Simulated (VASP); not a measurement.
# Mg2CdO3 (C2/m) in VASP: further runs

The runs below take Mg2CdO3 through single point, with PBE.

Everything below comes from runs of VASP 6.6.1. Logs are shortened: lines on timing, memory, paths and dates and some standing lists are left out, and cuts for length are marked.

## Step 1: The cell of the first run

The structure is monoclinic, space group C2/m (No. 12). Conventional cell: a = 5.451 Å, b = 9.423 Å, c = 5.461 Å, α = 90.00°, β = 109.53°, γ = 90.00°. Mg (site symmetry 2/m) has 6 O at 2.11 to 2.29 Å within 2.8 Å. Mg (site symmetry 2) has 6 O at 2.12 to 2.24 Å within 2.8 Å. Mg (site symmetry 2/m) has 6 O at 2.17 to 2.23 Å within 2.9 Å. Cd (site symmetry 2) has 6 O at 2.31 to 2.34 Å and 9 Mg at 3.13 to 3.15 Å and 3 Cd at 3.14 to 3.16 Å within 3.2 Å. O (site symmetry 1) has 4 Mg at 2.11 to 2.24 Å and 2 Cd at 2.33 to 2.34 Å within 2.8 Å. O (site symmetry m) has 4 Mg at 2.13 to 2.29 Å and 2 Cd at 2.31 Å within 2.8 Å.

## Step 2: Single point, PBE

Input file INCAR:

```
SYSTEM = Mg2CdO3
PREC = Accurate
ENCUT = 520
EDIFF = 1E-6
ISMEAR = 0
SIGMA = 0.02
LREAL = .False.
LASPH = .True.
NELM = 60
ALGO = Normal
ISIF = 2
LWAVE = .False.
LCHARG = .True.
GGA = PE
LELF = .True.
LVHAR = .True.
NBANDS = 46
```

Input file KPOINTS:

```
regular mesh
0
Gamma
  6 6 6
  0 0 0
```

Input file POSCAR:

```
Mg2CdO3
1.0
    2.7257229842     -4.7114633284     -0.0011944152
    2.7257229842      4.7114633284     -0.0011944152
   -1.8235916602      0.0000000000      5.1470027625
Mg Cd O
4 2 6
Direct
    0.0000000000      0.0000000000      0.5000000000
    0.3346770210      0.6653229790      0.5000000000
    0.6653229790      0.3346770210      0.5000000000
    0.5000000000      0.5000000000      0.0000000000
    0.8325248809      0.1674751191      0.0000000000
    0.1674751191      0.8325248809      0.0000000000
    0.4084150101      0.0926716329      0.7250845410
    0.9073283671      0.5915849899      0.2749154590
    0.0926716329      0.4084150101      0.7250845410
    0.5915849899      0.9073283671      0.2749154590
    0.7241792763      0.7241792763      0.7384110771
    0.2758207237      0.2758207237      0.2615889229
```

Potentials or basis: VASP PAW PBE potentials, release 64 (Mg, Cd, O).

Command:

```sh
$ cat potpaw_PBE.64/Mg/POTCAR potpaw_PBE.64/Cd/POTCAR potpaw_PBE.64/O/POTCAR > POTCAR
$ mpirun -np 1 vasp_std > vasp.out
```

OUTCAR:

```text
SYSTEM = Mg2CdO3
   PREC = Accurate
   ENCUT = 520
   EDIFF = 1E-6
   ISMEAR = 0
   LREAL = .False.
   LASPH = .True.
   NELM = 60
   ISIF = 2
   GGA = PE

 ion  position               nearest neighbor table
   1  0.000  0.000  0.500-   7 2.11   8 2.11   9 2.11  10 2.11  11 2.29  12 2.29   3 3.14   2 3.14
                             3 3.14   2 3.14   4 3.15   4 3.15   6 3.15   5 3.15   6 3.15   5 3.15
   2  0.335  0.665  0.500-   9 2.12  10 2.12  11 2.13  12 2.13   7 2.24   8 2.24   3 3.12   1 3.14
                             1 3.14   4 3.14   4 3.14   5 3.15   5 3.15   6 3.15   6 3.15   1 3.15
   3  0.665  0.335  0.500-   7 2.12   8 2.12  11 2.13  12 2.13   9 2.24  10 2.24   2 3.12   1 3.14
                             1 3.14   4 3.14   4 3.14   6 3.15   6 3.15   5 3.15   5 3.15   1 3.15
   4  0.500  0.500  0.000-  11 2.17  12 2.17   9 2.23  10 2.23   7 2.23   8 2.23   5 3.13   6 3.13
                             2 3.14   3 3.14   2 3.14   3 3.14   1 3.15   1 3.15   6 3.15   6 3.15
   5  0.833  0.167  0.000-  11 2.31  12 2.31   7 2.33   8 2.33   9 2.34  10 2.34   4 3.13   6 3.14
                             6 3.14   2 3.15   2 3.15   4 3.15   4 3.15   3 3.15   3 3.15   1 3.15
   6  0.167  0.833  0.000-  11 2.31  12 2.31   9 2.33  10 2.33   7 2.34   8 2.34   4 3.13   5 3.14
                             5 3.14   3 3.15   3 3.15   4 3.15   4 3.15   2 3.15   2 3.15   1 3.15
   7  0.408  0.093  0.725-   1 2.11   3 2.12   4 2.23   2 2.24   5 2.33   6 2.34
   8  0.907  0.592  0.275-   1 2.11   3 2.12   4 2.23   2 2.24   5 2.33   6 2.34
   9  0.093  0.408  0.725-   1 2.11   2 2.12   4 2.23   3 2.24   6 2.33   5 2.34
  10  0.592  0.907  0.275-   1 2.11   2 2.12   4 2.23   3 2.24   6 2.33   5 2.34
  11  0.724  0.724  0.738-   2 2.13   3 2.13   4 2.17   1 2.29   5 2.31   6 2.31
  12  0.276  0.276  0.262-   2 2.13   3 2.13   4 2.17   1 2.29   5 2.31   6 2.31

  LATTYP: Found a base centered monoclinic cell.
 ALAT       =     5.4514464918
 B/A-ratio  =     1.7285185998
 C/A-ratio  =     1.0016618238
 COS(beta)  =    -0.3343732180

  Lattice vectors:

 A1 = (   2.7257229842,  -4.7114633284,  -0.0011944152)
 A2 = (   2.7257229842,   4.7114633284,  -0.0011944152)
 A3 = (  -1.8235916602,   0.0000000000,   5.1470027625)

Analysis of symmetry for initial positions (statically):
=====================================================================
 Subroutine PRICEL returns:
 Original cell was already a primitive cell.

 Routine SETGRP: Setting up the symmetry group for a
 base centered monoclinic supercell.

 Subroutine GETGRP returns: Found  4 space group operations
 (whereof  4 operations were pure point group operations)
 out of a pool of  4 trial point group operations.

The static configuration has the point symmetry C_2h.

Analysis of symmetry for dynamics (positions and initial velocities):
=====================================================================
 Subroutine PRICEL returns:
 Original cell was already a primitive cell.

 Routine SETGRP: Setting up the symmetry group for a
 base centered monoclinic supercell.

 Subroutine GETGRP returns: Found  4 space group operations
 (whereof  4 operations were pure point group operations)
 out of a pool of  4 trial point group operations.

The dynamic configuration has the point symmetry C_2h.

 Subroutine INISYM returns: Found  4 space group operations
 (whereof  4 operations are pure point group operations),
 and found     1 'primitive' translations

----------------------------------------------------------------------------------------

                                     Primitive cell

  volume of cell :     132.1766

  direct lattice vectors                    reciprocal lattice vectors
     2.725722984 -4.711463328 -0.001194415     0.183466054 -0.106124141  0.065002329
     2.725722984  4.711463328 -0.001194415     0.183466054  0.106124141  0.065002329
    -1.823591660  0.000000000  5.147002762     0.000085150  0.000000000  0.194317999

  length of vectors
     5.443110683  5.443110683  5.460505836     0.221692194  0.221692194  0.194318018

  position of ions in fractional coordinates (direct lattice)
     0.000000000  0.000000000  0.500000000
     0.334677021  0.665322979  0.500000000
     0.665322979  0.334677021  0.500000000
     0.500000000  0.500000000  1.000000000
     0.832524881  0.167475119  1.000000000
     0.167475119  0.832524881  1.000000000
     0.408415010  0.092671633  0.725084541
     0.907328367  0.591584990  0.274915459
     0.092671633  0.408415010  0.725084541
     0.591584990  0.907328367  0.274915459
     0.724179276  0.724179276  0.738411077
[... 31 lines left out ...]

  Length of vectors
     0.036948699  0.036948699  0.032386336

  Shift w.r.t. Gamma in fractional coordinates (k-lattice)
     0.000000000  0.000000000  0.000000000

 Subroutine IBZKPT returns following result:
 ===========================================

 Found     68 irreducible k-points:

 Following reciprocal coordinates:
            Coordinates               Weight
  0.000000  0.000000  0.000000      1.000000
  0.166667 -0.000000  0.000000      4.000000
  0.333333  0.000000  0.000000      4.000000
  0.500000  0.000000 -0.000000      2.000000
  0.166667  0.166667 -0.000000      2.000000
  0.333333  0.166667 -0.000000      4.000000
[... 16 lines left out ...]
 -0.333333  0.166667  0.166667      4.000000
 -0.166667  0.166667  0.166667      4.000000
 [... further k-points ...]
   k-points           NKPTS =     68   k-points in BZ     NKDIM =     68   number of bands    NBANDS=     46
   number of dos      NEDOS =    301   number of ions     NIONS =     12
   total plane-waves  NPLWV =  67200
   dimension x,y,z NGX =    40 NGY =   40 NGZ =   42
   dimension x,y,z NGXF=    80 NGYF=   80 NGZF=   84
   ions per type =               4   2   6
   NGX,Y,Z   is equivalent  to a cutoff of  12.22, 12.22, 12.79 a.u.
   NGXF,Y,Z  is equivalent  to a cutoff of  24.43, 24.43, 25.57 a.u.
 SYSTEM =  Mg2CdO3
   PREC   = accura    normal or accurate (medium, high low for compatibility)
   ISTART =      0    job   : 0-new  1-cont  2-samecut
   ICHARG =      2    charge: 1-file 2-atom 10-const
   ISPIN  =      1    spin polarized calculation?
   LNONCOLLINEAR =      F non collinear calculations
   LSORBIT =      F    spin-orbit coupling
   LASPH  =      T    aspherical Exc in radial PAW
   ENCUT  =  520.0 eV  38.22 Ry    6.18 a.u.  10.12 10.12 10.15*2*pi/ulx,y,z
   NELM   =     60;   NELMIN=  2; NELMDL= -5     # of ELM steps
   EDIFF  = 0.1E-05   stopping-criterion for ELM
   LREAL  =      F    real-space projection
   EDIFFG = 0.1E-04   stopping-criterion for IOM
   NSW    =      0    number of steps for IOM
   IBRION =     -1    ionic relax: 0-MD 1-quasi-New 2-CG
   NFREE  =      0    steps in history (QN), initial steepest desc. (CG)
   ISIF   =      2    stress and relaxation
   ISYM   =      2    0-nonsym 1-usesym 2-fastsym
   POTIM  = 0.5000    time-step for ionic-motion
   TEBEG  =    0.0;   TEEND  =   0.0 temperature during run
   PSTRESS=    0.0 pullay stress
   NELECT =      68.0000    total number of electrons
   NUPDOWN=      -1.0000    fix difference up-down
   EMIN   =  10.00;   EMAX   =-10.00  energy-range for DOS
   EFERMI =   0.00;   METHOD = LEGACY
   ISMEAR =     0;   SIGMA  =   0.02  broadening in eV -4-tet -1-fermi 0-gaus
   EFERMI_NEDOS =   21; number of points for ismear=-14 and -15
   IALGO  =     38    algorithm
   IMIX   =      4    mixing-type and parameters
     AMIX     =   0.40;   BMIX     =  1.00
     AMIX_MAG =   1.60;   BMIX_MAG =  1.00
  volume/ion in A,a.u.               =      11.01        74.33
  Fermi-wavevector in a.u.,A,eV,Ry     =   1.311776  2.478897 23.412306  1.720756
  Thomas-Fermi vector in A             =   2.442214
   LORBIT       =      0    0 simple, 1 ext, 2 COOP (PROOUT), +10 PAW based schemes
   GGA     = PE    functional components
   LHFCALC =     F    Hartree Fock is set to
   AEXX    =    0.0000 exact exchange contribution
   IVDW    =     0    specifies the selected vdW correction
   LEPSILON=     F    determine dielectric tensor
   LRPA    =     F    only Hartree local field effects (RPA)
 non-spin polarized calculation
 Gauss-broadening in eV      SIGMA  =   0.02
  energy-cutoff  :      520.00
  volume of cell :      132.18
 maximum number of plane-waves:      3584
   NGX = 21   NGY = 21   NGZ = 21

 number of electron      68.0000000 magnetization

 Free energy of the ion-electron system (eV)
  ---------------------------------------------------
  ext. energy  EPLUGINS =         0.00000000
  ---------------------------------------------------
  free energy    TOTEN  =       -62.28835444 eV

  energy without entropy =      -62.28835444  energy(sigma->0) =      -62.28835444

 E-fermi :   2.7190     XC(G=0): -11.1184

 val. band max:        2.5905917719   @ k =   0.5000   0.5000  -0.0000
 cond. band min:       4.4574460096   @ k =   0.0000   0.0000   0.0000
 fundamental gap:      1.8668542377
 Fermi energy:         2.7190364897

 k-point     1 :       0.0000    0.0000    0.0000
  band No.  band energies     occupation
      1     -14.6182      2.00000
      2     -13.6109      2.00000
      3     -13.5451      2.00000
      4     -13.5144      2.00000
      5     -13.4633      2.00000
      6     -13.4392      2.00000
[... 1165 lines left out ...]
     45      13.2144      0.00000
     46      13.5632      0.00000

 [... further k-points ...]

------------------------ aborting loop because EDIFF is reached ----------------------------------------

  FORCE on cell =-STRESS in cart. coord.  units (eV):
  Direction    XX          YY          ZZ          XY          YZ          ZX
  --------------------------------------------------------------------------------------
  -------------------------------------------------------------------------------------
  Total        0.1343945      0.1514261      0.1812771      0.0000000      0.0000000      0.0203831
  in kB        1.6290617      1.8355101      2.1973490      0.0000000      0.0000000      0.2470740
  external PRESSURE =       1.8873069 kB  Pullay stress =       0.0000000 kB

 VOLUME and BASIS-vectors are now :
 -----------------------------------------------------------------------------
  energy-cutoff  :      520.00
  volume of cell :      132.18
      direct lattice vectors                 reciprocal lattice vectors
     2.725722984 -4.711463328 -0.001194415     0.183466054 -0.106124141  0.065002329
     2.725722984  4.711463328 -0.001194415     0.183466054  0.106124141  0.065002329
    -1.823591660  0.000000000  5.147002762     0.000085150  0.000000000  0.194317999

 POSITION                                       TOTAL-FORCE (eV/Angst)
 -----------------------------------------------------------------------------------
     -0.91180      0.00000      2.57350         0.000000     -0.000000     -0.000000
      1.81393      1.55783      2.57231         0.000000     -0.004589     -0.000000
      1.81393     -1.55783      2.57231         0.000000      0.004589     -0.000000
      2.72572      0.00000     -0.00119         0.000000     -0.000000     -0.000000
      2.72572     -3.13336     -0.00119         0.000000      0.007213     -0.000000
      2.72572      3.13336     -0.00119         0.000000     -0.007213     -0.000000
      0.04357     -1.48761      3.73141         0.023207      0.043057     -0.073174
      3.58429     -1.48761      1.41320        -0.023207      0.043057      0.073174
      0.04357      1.48761      3.73141         0.023207     -0.043057     -0.073174
      3.58429      1.48761      1.41320        -0.023207     -0.043057      0.073174
      2.60126      0.00000      3.79887        -0.058837     -0.000000     -0.073661
      1.02659      0.00000      1.34574         0.058837     -0.000000      0.073661
 -----------------------------------------------------------------------------------
    total drift:                               -0.000000     -0.000000      0.000000

  FREE ENERGIE OF THE ION-ELECTRON SYSTEM (eV)
  ---------------------------------------------------
  free  energy   TOTEN  =       -62.2883544401 eV

  energy  without entropy=      -62.2883544401  energy(sigma->0) =      -62.28835444
```

Run time: 12 min. Hardware: 1 thread of Intel Xeon 8259CL, shared host; peak memory 0.44 GiB.

What came out:

| Quantity | Value |
| --- | --- |
| Free energy | -62.2884 eV |
| Pressure | 0.2 GPa |
| Largest force | 0.094 eV/Å |
| Band gap on the k mesh | 1.87 eV (least direct gap 2.29 eV) |

Forces in eV/Å, atoms in the order of the input:
```
Mg   0.000  0.000  0.000
Mg   0.000 -0.005  0.000
Mg   0.000  0.005  0.000
Mg   0.000  0.000  0.000
Cd   0.000  0.007  0.000
Cd   0.000 -0.007  0.000
O    0.023  0.043 -0.073
O   -0.023  0.043  0.073
O    0.023 -0.043 -0.073
O   -0.023 -0.043  0.073
O   -0.059  0.000 -0.074
O    0.059  0.000  0.074
```

## Step 3: Single point, PBE

This run uses another cell than the first one, of 11.04 Å³/atom.

Input file INCAR:

```
PREC = Accurate
ENCUT = 840
EDIFF = 1E-6
ISMEAR = 0
SIGMA = 0.15
LREAL = False
LASPH = True
NELM = 120
ALGO = Normal
ISIF = 2
LWAVE = False
LCHARG = False
GGA = PE
NBANDS = 70
GGA_COMPAT = False
```

Input file KPOINTS:

```
Automatic mesh
0
Gamma
  3 3 2
```

Input file POSCAR:

```
Mg2CdO3
1.0
    2.7256373097     -4.7179147001      0.0035906349
    2.7256373097      4.7179147001      0.0035906349
   -1.8280641372      0.0000000000      5.1500443950
Mg Cd O
4 2 6
Direct
    0.0000000000      0.0000000000      0.5000000000
    0.3348294820      0.6651705180      0.5000000000
    0.6651705180      0.3348294820      0.5000000000
    0.5000000000      0.5000000000      0.0000000000
    0.8324949232      0.1675050768      0.0000000000
    0.1675050768      0.8324949232      0.0000000000
    0.4084679069      0.0928328168      0.7254384059
    0.9071671832      0.5915320931      0.2745615941
    0.0928328168      0.4084679069      0.7254384059
    0.5915320931      0.9071671832      0.2745615941
    0.7242264214      0.7242264214      0.7384287149
    0.2757735786      0.2757735786      0.2615712851
```

Potentials or basis: VASP PAW PBE potentials, release 64 (Mg_sv, Cd_sv_GW, O).

Command:

```sh
$ cat potpaw_PBE.64/Mg_sv/POTCAR potpaw_PBE.64/Cd_sv_GW/POTCAR potpaw_PBE.64/O/POTCAR > POTCAR
$ mpirun -np 1 vasp_std > vasp.out
```

Run time: 6.2 min. Hardware: 1 thread of Intel Xeon Platinum 8375C at 2.90GHz (Ice Lake), shared host; peak memory 0.45 GiB.

It converged, with:

| Quantity | Value |
| --- | --- |
| Free energy | -62.4422 eV |
| Pressure | -0.5 GPa |
| Largest force | 0.017 eV/Å |
| Band gap on the k mesh | 1.91 eV (least direct gap 2.29 eV) |

Forces in eV/Å, atoms in the order of the input:
```
Mg   0.000  0.000  0.000
Mg   0.000  0.010  0.000
Mg   0.000 -0.010  0.000
Mg   0.000  0.000  0.000
Cd   0.000 -0.005  0.000
Cd   0.000  0.005  0.000
O   -0.005 -0.016 -0.002
O    0.005 -0.016  0.002
O   -0.005  0.016 -0.002
O    0.005  0.016  0.002
O    0.015  0.000  0.008
O   -0.015  0.000 -0.008
```

Stress tensor (GPa, compression positive):
```
-0.38  0.00 -0.08
 0.00 -0.56  0.00
-0.08  0.00 -0.53
```

Levels at points of the mesh, in eV from the valence-band top:
```tsv
k point	band 55	band 56	band 57	band 58	band 59	band 60	band 61	band 62
(0.00, 0.00, 0.00)	-0.53	-0.42	-0.39	-0.38	1.91	6.06	7.07	7.85
(0.00, 0.00, 0.50)	-0.80	-0.63	-0.09	-0.08	3.97	5.10	7.08	7.70
```

Caveat: the k points lie up to 0.61 Å⁻¹ apart.
